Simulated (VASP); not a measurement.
Input of a VASP 6.6.1 run:

The input INCAR:

```
ALGO = Normal
EDIFF = 1E-8
ENCUT = 600
GGA = PS
IBRION = 6
ISIF = 3
ISMEAR = -1
LASPH = T
LCHARG = F
LREAL = F
LWAVE = F
NBANDS = 11
NELM = 60
NFREE = 2
NSW = 1
POTIM = 0.015
PREC = Accurate
SIGMA = 0.05
```

File KPOINTS:

```
k-points
0
Gamma
  8 8 8
```

File POSCAR:

```
Ca
1.0
    0.0000000000      2.7942000000      2.7942000000
    2.7942000000      0.0000000000      2.7942000000
    2.7942000000      2.7942000000      0.0000000000
Ca
1
Direct
    0.0000000000      0.0000000000      0.0000000000
```

Potentials or basis: VASP PAW PBE potentials, release 64 (Ca_sv).

Launch:

```sh
$ cat potpaw_PBE.64/Ca_sv/POTCAR > POTCAR
$ mpirun -np 1 vasp_std > vasp.out
```

Q: Predict the elastic constants C11, C12, C44.

A: 18, 12, 13 GPa.

Q: What does it give for the Voigt bulk modulus?

A: 14 GPa.

Clamped-ion elastic tensor (GPa):
```
18 12 12  0  0  0
12 18 12  0  0  0
12 12 18  0  0  0
 0  0  0 13  0  0
 0  0  0  0 13  0
 0  0  0  0  0 13
```

Pressure term: the cell is under a tension of 1.1 GPa (a pressure of −1.1 GPa), the mean of the first three numbers on the first "in kB" line of OUTCAR. With IBRION = 6, VASP's tables follow a convention in which the nine constants of the upper-left block (C11, C12, …, C33) lack the cell's pressure, while stability, moduli and sound speeds follow from the slopes of stress against strain, which include it. So 1.1 GPa was taken from those nine, and the others, such as C44, are unchanged. That makes C11 18 GPa in place of 19, and the Voigt bulk modulus 14 GPa in place of 15.

Caveat: the cell is under stress, which shifts elastic constants; the PAW data sets were made with another functional, which shifts forces and pressure a little.

A run of the PBEsol elastic-constant calculation behind this took 4.7 min of wall time on one MPI rank of Intel Xeon Platinum 8488C (Sapphire Rapids). The host was shared with other jobs, which can slow a run.
